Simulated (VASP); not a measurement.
# BN (P2_1) in VASP: single point with HSE06

Aim: the single point of BN with HSE06.

Program: VASP 6.6.1. These are calculated values, not measurements. Logs are shortened: lines on timing, memory, paths and dates and some standing lists are left out, and cuts for length are marked.

## (1) The cell of the first run

It takes space group P2_1 (No. 4, monoclinic). The conventional cell has a = 2.522 Å, b = 4.208 Å, c = 2.544 Å, α = 90.00°, β = 119.14°, γ = 90.00°. Within 2.1 Å of B (site symmetry 1) lie 4 N at 1.55 to 1.58 Å. Within 2.1 Å of N (site symmetry 1) lie 4 B at 1.55 to 1.58 Å.

## (2) Single point, HSE06 (shear xy strain +2.0%)

POSCAR reads:

```
BN
1.0
    2.5439499987      0.0254395000      0.0000000000
   -1.2499437461      2.1904055749      0.0000000000
    0.0000000000      0.0000000000      4.2078153394
B N
2 2
Direct
    0.3337568955      0.6667173932      0.0002144470
    0.6662431045      0.3332826068      0.5002144470
    0.3319058873      0.6667557654      0.3747855530
    0.6680941127      0.3332442346      0.8747855530
```

INCAR.step1 reads:

```
SYSTEM = BN
ALGO = Normal ; EDIFF = 1E-5
ENCUT = 520 ; GGA = PE
ISIF = 2 ; ISMEAR = 0
KPAR = 4 ; LASPH = .TRUE.
LREAL = .FALSE. ; LWAVE = .TRUE.
NBANDS = 16 ; NELM = 80
PREC = Accurate ; SIGMA = 0.01
```

INCAR.step2 reads:

```
SYSTEM = BN
ALGO = Normal ; EDIFF = 1E-7
ENCUT = 520 ; GGA = PE
HFSCREEN = 0.2079 ; ISIF = 2
ISMEAR = 0 ; ISTART = 1
KPAR = 4 ; LASPH = .TRUE.
LCHARG = .TRUE. ; LHFCALC = .TRUE.
LREAL = .FALSE. ; LVHAR = .TRUE.
LWAVE = .FALSE. ; NBANDS = 16
NELM = 80 ; PREC = Accurate
PRECFOCK = Normal ; SIGMA = 0.01
```

KPOINTS reads:

```
k-points
0
G
  9 9 4
  0 0 0
```

Potentials or basis: VASP PAW PBE potentials, release 64 (B, N).

Run with:

```console
> cat potpaw_PBE.64/B/POTCAR potpaw_PBE.64/N/POTCAR > POTCAR
> cp INCAR.step1 INCAR
> mpirun -np 4 vasp_std > vasp.out
> cp INCAR.step2 INCAR
> mpirun -np 4 vasp_std > vasp.out
```

OUTCAR:

```text
SYSTEM = BN
   EDIFF = 1E-7
   ENCUT = 520
   GGA = PE
   HFSCREEN = 0.2079
   ISIF = 2
   ISMEAR = 0
   ISTART = 1
   LASPH = .TRUE.
   LHFCALC = .TRUE.
   LREAL = .FALSE.
   NELM = 80
   PREC = Accurate
   PRECFOCK = Normal

 ion  position               nearest neighbor table
   1  0.334  0.667  0.000-   4 1.55   4 1.56   4 1.57   3 1.58
   2  0.666  0.333  0.500-   3 1.55   3 1.56   3 1.57   4 1.58
   3  0.332  0.667  0.375-   2 1.55   2 1.56   2 1.57   1 1.58
   4  0.668  0.333  0.875-   1 1.55   1 1.56   1 1.57   2 1.58

  Warning from LATTYP: Monoclinic adjustment (A1->A3, A2->A1, A3->A2)!
  LATTYP: Found a simple monoclinic cell.
 ALAT       =     2.5219508225
 B/A-ratio  =     1.6684763644
 C/A-ratio  =     1.0087735139
 COS(beta)  =    -0.4869160342

  Lattice vectors:

 A1 = (  -1.2499437461,   2.1904055749,   0.0000000000)
 A2 = (   0.0000000000,   0.0000000000,   4.2078153394)
 A3 = (   2.5439499987,   0.0254395000,   0.0000000000)

Analysis of symmetry for initial positions (statically):
=====================================================================
 Subroutine PRICEL returns:
 Original cell was already a primitive cell.

 Routine SETGRP: Setting up the symmetry group for a
 simple monoclinic supercell.

 Subroutine GETGRP returns: Found  2 space group operations
 (whereof  1 operations were pure point group operations)
 out of a pool of  4 trial point group operations.

The static configuration has the point symmetry C_1 .
 The point group associated with its full space group is C_2 .

Analysis of symmetry for dynamics (positions and initial velocities):
=====================================================================
 Subroutine PRICEL returns:
 Original cell was already a primitive cell.

 Routine SETGRP: Setting up the symmetry group for a
 simple monoclinic supercell.

 Subroutine GETGRP returns: Found  2 space group operations
 (whereof  1 operations were pure point group operations)
 out of a pool of  4 trial point group operations.

The dynamic configuration has the point symmetry C_1 .
 The point group associated with its full space group is C_2 .

 Subroutine INISYM returns: Found  2 space group operations
 (whereof  1 operations are pure point group operations),
 and found     1 'primitive' translations

----------------------------------------------------------------------------------------
[... 101 lines left out ...]
   IBRION =     -1    ionic relax: 0-MD 1-quasi-New 2-CG
   NFREE  =      0    steps in history (QN), initial steepest desc. (CG)
   ISIF   =      2    stress and relaxation
   ISYM   =      3    0-nonsym 1-usesym 2-fastsym
   POTIM  = 0.5000    time-step for ionic-motion
   TEBEG  =    0.0;   TEEND  =   0.0 temperature during run
   PSTRESS=    0.0 pullay stress
   NELECT =      16.0000    total number of electrons
   NUPDOWN=      -1.0000    fix difference up-down
   EMIN   =  10.00;   EMAX   =-10.00  energy-range for DOS
   EFERMI =   0.00;   METHOD = LEGACY
   ISMEAR =     0;   SIGMA  =   0.01  broadening in eV -4-tet -1-fermi 0-gaus
   EFERMI_NEDOS =   21; number of points for ismear=-14 and -15
   IALGO  =     38    algorithm
   IMIX   =      1    mixing-type and parameters
     AMIX     =   0.40;   BMIX     =  1.00
     AMIX_MAG =   1.60;   BMIX_MAG =  1.00
  volume/ion in A,a.u.               =       5.90        39.78
  Fermi-wavevector in a.u.,A,eV,Ry     =   1.438559  2.718483 28.156622  2.069453
  Thomas-Fermi vector in A             =   2.557513
   LORBIT       =      0    0 simple, 1 ext, 2 COOP (PROOUT), +10 PAW based schemes
   GGA     = PE    functional components
   LHFCALC =     T    Hartree Fock is set to
   PRECFOCK=normal    Normal, Fast or Accurate (Low or Medium for compatibility)
   ENCUT4O =  -1.0   cutoff for four orbital integrals eV
   NKREDX  =     1    reduce k-point grid by
   NKREDY  =     1    reduce k-point grid by
   NKREDZ  =     1    reduce k-point grid by
   AEXX    =    0.2500 exact exchange contribution
   HFSCREEN=    0.2079 screening length (either q_TF or 0.3 A-1)
   HFSCREENC=   0.2079 screening length for correlation (either q_TF or 0.3 A-1)
   ENCUTFOCK=  -1.0 apply spherical cutoff to Coloumb kernel
   IVDW    =     0    specifies the selected vdW correction
   LEPSILON=     F    determine dielectric tensor
   LRPA    =     F    only Hartree local field effects (RPA)
 non-spin polarized calculation
 Gauss-broadening in eV      SIGMA  =   0.01
  energy-cutoff  :      520.00
  volume of cell :       23.58
 maximum number of plane-waves:       648
  NGX = 16; NGY = 16; NGZ = 28

 number of electron      15.9999999 magnetization

 Free energy of the ion-electron system (eV)
  ---------------------------------------------------
  ext. energy  EPLUGINS =         0.00000000
  ---------------------------------------------------
  free energy    TOTEN  =       -40.56877037 eV

  energy without entropy =      -40.56877037  energy(sigma->0) =      -40.56877037

 E-fermi :   6.9370     XC(G=0): -10.4870

 val. band max:        6.8059790770   @ k =   0.0000   0.0000   0.0000
 cond. band min:      13.2456487020   @ k =   0.3333   0.3333   0.0000
 fundamental gap:      6.4396696250
 Fermi energy:         6.9370440851

 k-point     1 :       0.0000    0.0000    0.0000
  band No.  band energies     occupation
      1     -15.5800      2.00000
      2     -11.1188      2.00000
      3      -5.1525      2.00000
      4       4.3425      2.00000
      5       4.5237      2.00000
      6       6.4674      2.00000
[... 433 lines left out ...]
      3      -2.6901      2.00000
      4      -2.2238      2.00000
      5       0.6791      2.00000
      6       1.9223      2.00000
[... 8 lines left out ...]
     15      24.8988      0.00000
     16      25.4843      0.00000

 [... further k-points ...]
[... 5 lines left out ...]
  --------------------------------------------------------------------------------------
  -------------------------------------------------------------------------------------
  Total       -0.5410337     -0.5135297     -0.6426588     -1.2462938      0.0000000      0.0000000
  in kB      -36.7598614    -34.8911364    -43.6646560    -84.6778827      0.0000000      0.0000000
  external PRESSURE =     -38.4385513 kB  Pullay stress =       0.0000000 kB

 VOLUME and BASIS-vectors are now :
 -----------------------------------------------------------------------------
  energy-cutoff  :      520.00
  volume of cell :       23.58
      direct lattice vectors                 reciprocal lattice vectors
     2.543949999  0.025439500  0.000000000     0.390859070  0.223041730  0.000000000
    -1.249943746  2.190405575  0.000000000    -0.004539460  0.453946037  0.000000000
     0.000000000  0.000000000  4.207815339     0.000000000  0.000000000  0.237653015

 POSITION                                       TOTAL-FORCE (eV/Angst)
 -----------------------------------------------------------------------------------
      0.01570      1.46887      0.00090        -0.011665     -0.000357     -0.008140
      1.27830      0.74697      2.10481         0.011665      0.000357     -0.008140
      0.01094      1.46891      1.57703        -0.009759     -0.000321      0.008140
      1.28306      0.74694      3.68094         0.009759      0.000321      0.008140
 -----------------------------------------------------------------------------------
    total drift:                               -0.000000     -0.000000     -0.000015

  FREE ENERGIE OF THE ION-ELECTRON SYSTEM (eV)
  ---------------------------------------------------
  free  energy   TOTEN  =       -40.5687703704 eV

  energy  without entropy=      -40.5687703704  energy(sigma->0) =      -40.56877037
```

OUTCAR.step1:

```text
SYSTEM = BN
   EDIFF = 1E-5
   ENCUT = 520
   GGA = PE
   ISIF = 2
   ISMEAR = 0
[... 690 lines left out ...]
      0.01570      1.46887      0.00090        -0.018696     -0.000354      0.009042
      1.27830      0.74697      2.10481         0.018696      0.000354      0.009042
      0.01094      1.46891      1.57703        -0.016831     -0.000313     -0.009042
      1.28306      0.74694      3.68094         0.016831      0.000313     -0.009042
 -----------------------------------------------------------------------------------
    total drift:                               -0.000000     -0.000000     -0.000946

  FREE ENERGIE OF THE ION-ELECTRON SYSTEM (eV)
  ---------------------------------------------------
  free  energy   TOTEN  =       -34.8155202777 eV

  energy  without entropy=      -34.8155202777  energy(sigma->0) =      -34.81552028
```

It took 1.6 h on 4 MPI ranks of AMD EPYC 7R43 (Zen 3), shared host; peak memory 0.25 GiB.

Results:

* Free energy: -40.5688 eV
* Pressure: -3.8 GPa
* Largest force: 0.014 eV/Å
* Band gap on the k mesh: 6.44 eV (least direct gap 9.79 eV)

Forces in eV/Å, atoms in the order of the input:
```
B   -0.012  0.000 -0.008
B    0.012  0.000 -0.008
N   -0.010  0.000  0.008
N    0.010  0.000  0.008
```

Levels at points of the mesh, in eV from the valence-band top:
```tsv
k point	band 4	band 5	band 6	band 7	band 8	band 9	band 10	band 11	band 12	band 13
(0.00, 0.00, 0.00)	-2.46	-2.28	-0.34	-0.14	0.00	9.79	10.13	10.27	11.28	12.46
(0.00, 0.00, 0.50)	-6.28	-1.42	-1.42	-1.26	-1.26	11.00	11.00	11.58	11.58	11.90
```

Caveat: the cell differs from its parent crystal (shear xy strain +2.0%); the cell stands under tension; the structure was generated, so it needn't be the stable form of BN; the PAW data sets were made with another functional, which shifts forces and pressure a little. A k mesh can miss the band edges.
